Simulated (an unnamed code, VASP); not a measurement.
## KBr in VASP and in the unnamed code

```xyz
4
Lattice="3.7661 0.0000 0.0000 0.0000 3.7661 0.0000 0.0000 0.0000 7.5321" Properties=species:S:1:pos:R:3 pbc="T T T"
K     0.0000    0.0000    0.0000
K     0.0000    0.0000    3.7661
Br    1.7735    1.8830    1.8830
Br    1.9926    1.8830    5.6491
```

Change from the starting cell: mode 4 frozen in at -0.111 Å, equal normal strain along x, y and z -0.0167.

Alike in both runs: task single point; functional LDA; k mesh 6 × 6 × 4; occupations gaussian, width 0.05 eV; no spin polarisation.

```csv
,VASP,unnamed code
version,VASP 6.6.1,unnamed code
potentials or method,"VASP PAW LDA potentials, release 64 (K_sv, Br)","scalar-relativistic, plane waves, PAW"
plane-wave cutoff (eV),520,420
valence electrons in the cell,32,32
```

```csv
,VASP,unnamed code,unnamed code less VASP
gap on the k mesh at the Fermi level (eV),4.25,4.24,-0.011
least direct gap on the mesh (eV),4.58,4.56,-0.012
pressure (GPa),1.6,1.5,-0.14
rms of the force components (eV/Å),0.062,0.060,-0.0021
```

LDA's correlation is that of Perdew and Zunger in VASP and of Perdew and Wang (1992) in the unnamed code. Atom by atom the forces differ by 0.002 eV/Å (rms over components).

How long it took:

- unnamed code: 5.3 s of wall time on 1 thread of an Arm Neoverse V1, started by `dft run input.yaml --threads 1 --pin off --max-ram 2048MiB --backend cpu --events-out ev --progress --plain --runs-dir out`.

Each time is that of a single run on a shared host, so it is rough. A run may also have computed things that aren't shown. The unnamed code was a development build.
